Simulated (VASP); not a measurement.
Set up this calculation in VASP 6.6.1, as the native input.

| Property | Result |
| --- | --- |
| Task | single point |
| Functional | PBE |
| Dispersion | D3(BJ) |
| Potentials or basis | VASP PAW PBE potentials, release 64 (Li_sv, S, Na_pv) |
| Cutoff | 520 eV |
| k mesh | 1 × 1 × 1, shifted |
| Occupations | fermi-dirac, width 0.05 eV |
| Spin | no spin polarisation |
| Dipole correction | no |
| Further INCAR settings | LREAL = Auto; ALGO = Normal; EDIFF = 1e-06; NBANDS = 74; ISYM = 0 |

The structure of NaLi3S2 lies in POSCAR:

```
NaLi3S2
1.0
    7.4298500000      0.0771240000      0.0832730000
    0.0771240000      7.6507920000      0.0452550000
    0.0832730000      0.0452550000      7.3555290000
Li S Na
12 8 4
Direct
    0.0610705895      0.7209813064      0.3456188481
    0.2222515187      0.8805166679      0.5544844793
    0.3966384314      0.0475679783      0.9287802467
    0.5924828818      0.7141895528      0.3739616178
    0.0622907715      0.3588992710      0.8230298425
    0.2929225297      0.2965978329      0.5766062410
    0.4178607873      0.6146711026      0.7311269574
    0.3550336252      0.4484939753      0.1782182750
    0.5397600381     -0.0061661542      0.3529888349
    0.9066578372      0.4313409238      0.4275158929
    0.6694439298      0.2408731836      0.6587599178
    0.0390438219      0.0764569359      0.2423305849
    0.0912008384      0.6251219852      0.6442369457
    0.3315971843      0.8380580761      0.1947602395
    0.5268714906      0.9154966136      0.6438713016
    0.0325250953      0.1478533336      0.6271225951
    0.0119599662      0.3758270529      0.1521376647
    0.4707235625      0.3424567554      0.8956913305
    0.8259089626      0.8603404715      0.2028195899
    0.5478032597      0.4116916702      0.4146919511
    0.8457289180      0.8980077509      0.7877469146
    0.1013360950      0.7132450131      0.9704190598
    0.6920549636      0.5426429025      0.0638819047
    0.7045956135      0.2021928477      0.1060290799
```

The input as run:

INCAR

```
SYSTEM = NaLi3S2
PREC = Accurate
ENCUT = 520
EDIFF = 1E-6
ISMEAR = -1
SIGMA = 0.05
LREAL = Auto
LASPH = .True.
NELM = 100
ALGO = Normal
ISIF = 2
LWAVE = .False.
LCHARG = .True.
GGA = PE
IVDW = 12
LELF = .True.
LVHAR = .True.
NBANDS = 74
ISYM = 0
```

KPOINTS

```
Automatic mesh
0
Gamma
  1 1 1
  0.25 0.25 0.25
```

Potentials or basis: VASP PAW PBE potentials, release 64 (Li_sv, S, Na_pv).

Command:

```sh
$ cat potpaw_PBE.64/Li_sv/POTCAR potpaw_PBE.64/S/POTCAR potpaw_PBE.64/Na_pv/POTCAR > POTCAR
$ mpirun -np 1 vasp_std > vasp.out
```

Results of the run:

```
Largest force              : 1.063 eV/Å
Dispersion energy per atom : -0.253 eV
```

Caveat: the k points lie up to 0.85 Å⁻¹ apart, too coarse for converged energies, forces and pressures; the atoms stand as in a frame of molecular dynamics.

Run time: 47 s on 1 thread of Intel(R) Xeon(R) 6975P-C (Granite Rapids), with other jobs on the host, peak memory 0.43 GiB.
